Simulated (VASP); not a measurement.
# GaN (Cm) in VASP: further runs, part 2 of 2

VASP 6.6.1. The steps go on from the part before.

## Step 4: Single point, r2SCAN (all N atoms moved -0.150 Å, as atom 2 along Cartesian [1 1 0])

The input, POSCAR:

```
GaN
1.0
    0.0000000000      2.2535006075      2.2535006075
    2.2535006075      0.0000000000      2.2535006075
    2.2535006075      2.2535006075      0.0000000000
Ga N
1 1
Direct
    0.0000000000      0.0000000000      0.0000000000
    0.7500000000      0.7500000000      0.7029327763
```

The input, INCAR.step1:

```
SYSTEM = GaN
  ALGO = Normal
  EDIFF = 1E-4
  ENCUT = 520
  GGA = PE
  ISMEAR = 0
  LASPH = .TRUE.
  LCHARG = .FALSE.
  LREAL = .FALSE.
  LWAVE = .TRUE.
  NBANDS = 16
  NELM = 100
  PREC = Accurate
  SIGMA = 0.05
```

The input, INCAR.step2:

```
SYSTEM = GaN
  ALGO = Normal
  EDIFF = 1E-7
  ENCUT = 520
  ISIF = 2
  ISMEAR = 0
  ISTART = 1
  LASPH = .TRUE.
  LCHARG = .FALSE.
  LMIXTAU = .TRUE.
  LREAL = .FALSE.
  LWAVE = .FALSE.
  METAGGA = R2SCAN
  NBANDS = 16
  NELM = 100
  PREC = Accurate
  SIGMA = 0.05
```

The input, KPOINTS:

```
k-points
0
G
  10 10 10
  0 0 0
```

Potentials or basis: VASP PAW PBE potentials, release 64 (Ga_d, N).

The run is started by

```sh
cat potpaw_PBE.64/Ga_d/POTCAR potpaw_PBE.64/N/POTCAR > POTCAR
cp INCAR.step1 INCAR
mpirun -np 1 vasp_std > vasp.out
cp INCAR.step2 INCAR
mpirun -np 1 vasp_std > vasp.out
```

OUTCAR:

```text
SYSTEM = GaN
   EDIFF = 1E-7
   ENCUT = 520
   ISIF = 2
   ISMEAR = 0
   ISTART = 1
   LASPH = .TRUE.
   LREAL = .FALSE.
   METAGGA = R2SCAN
   NELM = 100
   PREC = Accurate

 ion  position               nearest neighbor table
   1  0.000  0.000  0.000-   2 1.83   2 1.96   2 1.96   2 2.08
   2  0.750  0.750  0.703-   1 1.83   1 1.96   1 1.96   1 2.08

  LATTYP: Found a face centered cubic cell.
 ALAT       =     4.5070012150

  Lattice vectors:

 A1 = (   0.0000000000,   2.2535006075,   2.2535006075)
 A2 = (   2.2535006075,   0.0000000000,   2.2535006075)
 A3 = (   2.2535006075,   2.2535006075,   0.0000000000)
[... 625 lines left out ...]
      5      -8.5176      2.00000
      6      -8.4890      2.00000
[... 8 lines left out ...]
     15      24.3271      0.00000
     16      24.4592      0.00000

 [... further k-points ...]
[... 5 lines left out ...]
  --------------------------------------------------------------------------------------
  -------------------------------------------------------------------------------------
  Total        0.2349785      0.2349785      0.4794696      0.4285282     -0.9535518     -0.9535857
  in kB       16.4488518     16.4488518     33.5636100     29.9976296    -66.7500909    -66.7524627
  external PRESSURE =      22.1537712 kB  Pullay stress =       0.0000000 kB

 VOLUME and BASIS-vectors are now :
 -----------------------------------------------------------------------------
  energy-cutoff  :      520.00
  volume of cell :       22.89
      direct lattice vectors                 reciprocal lattice vectors
     0.000000000  2.253500607  2.253500607    -0.221877020  0.221877020  0.221877020
     2.253500607  0.000000000  2.253500607     0.221877020 -0.221877020  0.221877020
     2.253500607  2.253500607  0.000000000     0.221877020  0.221877020 -0.221877020

 POSITION                                       TOTAL-FORCE (eV/Angst)
 -----------------------------------------------------------------------------------
      0.00000      0.00000      0.00000        -1.407874     -1.407874      0.630482
      3.27418      3.27418      3.38025         1.407874      1.407874     -0.630482
 -----------------------------------------------------------------------------------
    total drift:                                0.000436      0.000436     -0.000693

  FREE ENERGIE OF THE ION-ELECTRON SYSTEM (eV)
  ---------------------------------------------------
  free  energy   TOTEN  =       -21.7505256403 eV

  energy  without entropy=      -21.7505256403  energy(sigma->0) =      -21.75052564
```

OUTCAR.step1:

```text
SYSTEM = GaN
   EDIFF = 1E-4
   ENCUT = 520
   GGA = PE
   ISMEAR = 0
   LASPH = .TRUE.
   LREAL = .FALSE.
[... 676 lines left out ...]
      0.00000      0.00000      0.00000        -1.346189     -1.346189      0.610872
      3.27418      3.27418      3.38025         1.346189      1.346189     -0.610872
 -----------------------------------------------------------------------------------
    total drift:                               -0.000582     -0.000582      0.000293

  FREE ENERGIE OF THE ION-ELECTRON SYSTEM (eV)
  ---------------------------------------------------
  free  energy   TOTEN  =       -12.0028644818 eV

  energy  without entropy=      -12.0028644818  energy(sigma->0) =      -12.00286448
```

OSZICAR.step1:

```text
N       E                     dE             d eps       ncg     rms          rms(c)
DAV:   1     0.817623518569E+02    0.81762E+02   -0.93393E+03 10128   0.201E+03
DAV:   2    -0.834524070466E+01   -0.90108E+02   -0.83839E+02 10320   0.328E+02
DAV:   3    -0.139939360663E+02   -0.56487E+01   -0.56282E+01 10456   0.701E+01
DAV:   4    -0.140573690044E+02   -0.63433E-01   -0.63424E-01 11568   0.795E+00
DAV:   5    -0.140581923600E+02   -0.82336E-03   -0.82335E-03 10704   0.802E-01    0.782E+00
DAV:   6    -0.120028558043E+02    0.20553E+01   -0.51181E+00 13720   0.409E+01    0.271E+00
DAV:   7    -0.120113316464E+02   -0.84758E-02   -0.32886E-01  9672   0.668E+00    0.179E+00
DAV:   8    -0.120067760032E+02    0.45556E-02   -0.58875E-02 10352   0.341E+00    0.786E-01
DAV:   9    -0.120026069617E+02    0.41690E-02   -0.14731E-02 13856   0.274E+00    0.200E-01
DAV:  10    -0.120029467498E+02   -0.33979E-03   -0.14578E-03 10176   0.520E-01    0.902E-02
DAV:  11    -0.120028644818E+02    0.82268E-04   -0.21813E-04  8216   0.235E-01
   1 F= -.12002864E+02 E0= -.12002864E+02  d E =-.468697E-15
```

It took 2.1 min on 1 thread of Intel Xeon 6975P-C (Granite Rapids), shared host; peak memory 0.23 GiB.

What came out:

- Free energy: -21.7505 eV
- Pressure: 2.2 GPa
- Largest force: 2.088 eV/Å
- Band gap on the k mesh: 1.90 eV, direct

Forces on the atoms (eV/Å):
```
Ga  -1.408 -1.408  0.630
N    1.408  1.408 -0.630
```

Levels at points of the mesh, in eV from the valence-band top:
```
           k point  band 7  band 8  band 9  band 10  band 11  band 12
(0.00, 0.00, 0.00)   -0.57   -0.20    0.00     1.90    10.68    10.74
(0.50, 0.00, 0.00)   -7.38   -1.63   -0.80     4.89     9.15    10.07
(0.00, 0.00, 0.50)   -7.78   -1.47   -1.00     5.14     9.21    10.55
(0.50, 0.50, 0.50)   -7.00   -1.47   -0.97     4.73     9.13    10.13
(0.50, 0.50, 0.00)   -6.51   -3.03   -2.87     3.47     6.89    12.28
(0.00, 0.50, 0.50)   -6.45   -3.13   -2.85     3.49     6.97    12.28
```

Caveat: the cell differs from its parent crystal (all N atoms moved -0.150 Å, as atom 2 along Cartesian [1 1 0]); the PAW data sets were made with another functional, which shifts forces and pressure a little.

## Step 5: Single point, r2SCAN (all N atoms moved +0.263 Å, as atom 2 along Cartesian [1 1 0])

Edit POSCAR of step 4 so:

```diff
@@ -9,2 +9,2 @@
     0.0000000000      0.0000000000      0.0000000000
-    0.7500000000      0.7500000000      0.7029327763
+    0.7500000000      0.7500000000      0.8323676415
```

The input, INCAR.step1:

```
SYSTEM = GaN
ALGO = Normal
EDIFF = 1E-4
ENCUT = 520
GGA = PE
ISMEAR = 0
LASPH = .True.
LCHARG = .False.
LREAL = .False.
LWAVE = .True.
NBANDS = 16
NELM = 60
PREC = Accurate
SIGMA = 0.05
```

The input, INCAR.step2:

```
SYSTEM = GaN
ALGO = Normal
EDIFF = 1E-7
ENCUT = 520
ISIF = 2
ISMEAR = 0
ISTART = 1
LASPH = .True.
LCHARG = .False.
LMIXTAU = .True.
LREAL = .False.
LWAVE = .False.
METAGGA = R2SCAN
NBANDS = 16
NELM = 60
PREC = Accurate
SIGMA = 0.05
```

The input, KPOINTS:

```
k-points
0
Gamma
  10 10 10
  0 0 0
```

The run is started by

```sh
cat potpaw_PBE.64/Ga_d/POTCAR potpaw_PBE.64/N/POTCAR > POTCAR
cp INCAR.step1 INCAR
mpirun -np 1 vasp_std > vasp.out
cp INCAR.step2 INCAR
mpirun -np 1 vasp_std > vasp.out
```

It took 1.8 min on 1 thread of Intel Xeon 6975P-C (Granite Rapids), shared host; peak memory 0.22 GiB.

It converged, with:

```yaml
Free_energy: -21.4317 eV
Pressure: 7.2 GPa
Largest_force: 4.219 eV/Å
Band_gap_on_the_k_mesh: 1.83 eV, direct
```

Forces in eV/Å, atoms in the order of the input:
```
Ga   2.632  2.632  1.986
N   -2.632 -2.632 -1.986
```

Stress tensor (GPa, compression positive):
```
 5.20  8.93 12.93
 8.93  5.20 12.93
12.93 12.93 11.22
```

Levels at points of the mesh, in eV from the valence-band top:
```csv
k point,band 6,band 7,band 8,band 9,band 10,band 11,band 12,band 13
"(0.00, 0.00, 0.00)",-13.91,-0.93,-0.21,0.00,1.83,10.59,10.72,11.48
"(0.50, 0.00, 0.00)",-12.64,-7.43,-1.94,-0.60,4.74,8.90,9.68,12.19
"(0.00, 0.00, 0.50)",-12.66,-6.82,-1.74,-0.84,4.51,8.95,9.61,11.27
"(0.50, 0.50, 0.50)",-12.65,-8.11,-1.71,-0.93,5.21,9.03,10.41,11.85
"(0.50, 0.50, 0.00)",-12.35,-6.68,-3.14,-2.69,3.25,6.61,12.09,14.53
"(0.00, 0.50, 0.50)",-12.26,-6.53,-3.25,-2.79,3.32,6.82,12.07,14.40
```

Caveat: the cell differs from its parent crystal (all N atoms moved +0.263 Å, as atom 2 along Cartesian [1 1 0]); the PAW data sets were made with another functional, which shifts forces and pressure a little.

## Step 6: Single point, r2SCAN (all N atoms moved +0.188 Å, as atom 2 along Cartesian [1 1 0])

Edit POSCAR of step 5 so:

```diff
@@ -9,2 +9,2 @@
     0.0000000000      0.0000000000      0.0000000000
-    0.7500000000      0.7500000000      0.8323676415
+    0.7500000000      0.7500000000      0.8088340296
```

The input, INCAR.step1:

```
SYSTEM = GaN
ALGO = Normal
EDIFF = 1E-4
ENCUT = 520
GGA = PE
ISMEAR = 0
LASPH = .TRUE.
LCHARG = .FALSE.
LREAL = .FALSE.
LWAVE = .TRUE.
NBANDS = 16
NELM = 80
PREC = Accurate
SIGMA = 0.05
```

The input, INCAR.step2:

```
SYSTEM = GaN
ALGO = Normal
EDIFF = 1E-7
ENCUT = 520
ISIF = 2
ISMEAR = 0
ISTART = 1
LASPH = .TRUE.
LCHARG = .TRUE.
LELF = .TRUE.
LMIXTAU = .TRUE.
LREAL = .FALSE.
LVHAR = .TRUE.
LWAVE = .FALSE.
METAGGA = R2SCAN
NBANDS = 16
NELM = 80
PREC = Accurate
SIGMA = 0.05
```

The input, KPOINTS:

```
k-points
0
G
  10 10 10
  0 0 0
```

Potentials or basis: VASP PAW PBE potentials, release 64 (Ga_d, N).

The run is started by

```sh
cat potpaw_PBE.64/Ga_d/POTCAR potpaw_PBE.64/N/POTCAR > POTCAR
cp INCAR.step1 INCAR
mpirun -np 1 vasp_std > vasp.out
cp INCAR.step2 INCAR
mpirun -np 1 vasp_std > vasp.out
```

Run time: 2 min. Hardware: 1 thread of Intel Xeon 6975P-C (Granite Rapids), shared host; peak memory 0.22 GiB.

It converged, with:

```
Free energy            : -21.6658 eV
Pressure               : 3.6 GPa
Largest force          : 2.721 eV/Å
Band gap on the k mesh : 1.87 eV, direct
```

Forces on the atoms (eV/Å):
```
Ga   1.791  1.791  0.995
N   -1.791 -1.791 -0.995
```

Stress tensor (GPa, compression positive):
```
2.62 4.66 8.57
4.66 2.62 8.57
8.57 8.57 5.42
```

Levels at points of the mesh, in eV from the valence-band top:
```tsv
k point	band 5	band 6	band 7	band 8	band 9	band 10	band 11	band 12	band 13	band 14
(0.00, 0.00, 0.00)	-13.82	-13.81	-0.70	-0.21	0.00	1.87	10.67	10.68	11.23	18.16
(0.50, 0.00, 0.00)	-13.76	-12.61	-7.40	-1.75	-0.74	4.84	9.07	9.90	11.81	16.07
(0.00, 0.00, 0.50)	-13.77	-12.63	-6.94	-1.57	-0.93	4.65	9.06	9.95	11.13	16.21
(0.50, 0.50, 0.50)	-13.74	-12.60	-7.90	-1.56	-0.98	5.15	9.15	10.48	11.57	16.03
(0.50, 0.50, 0.00)	-13.72	-12.28	-6.57	-3.07	-2.83	3.39	6.79	12.21	14.62	15.04
(0.00, 0.50, 0.50)	-13.73	-12.22	-6.48	-3.18	-2.84	3.43	6.92	12.21	14.46	15.08
```

Caveat: the cell differs from its parent crystal (all N atoms moved +0.188 Å, as atom 2 along Cartesian [1 1 0]); the PAW data sets were made with another functional, which shifts forces and pressure a little.
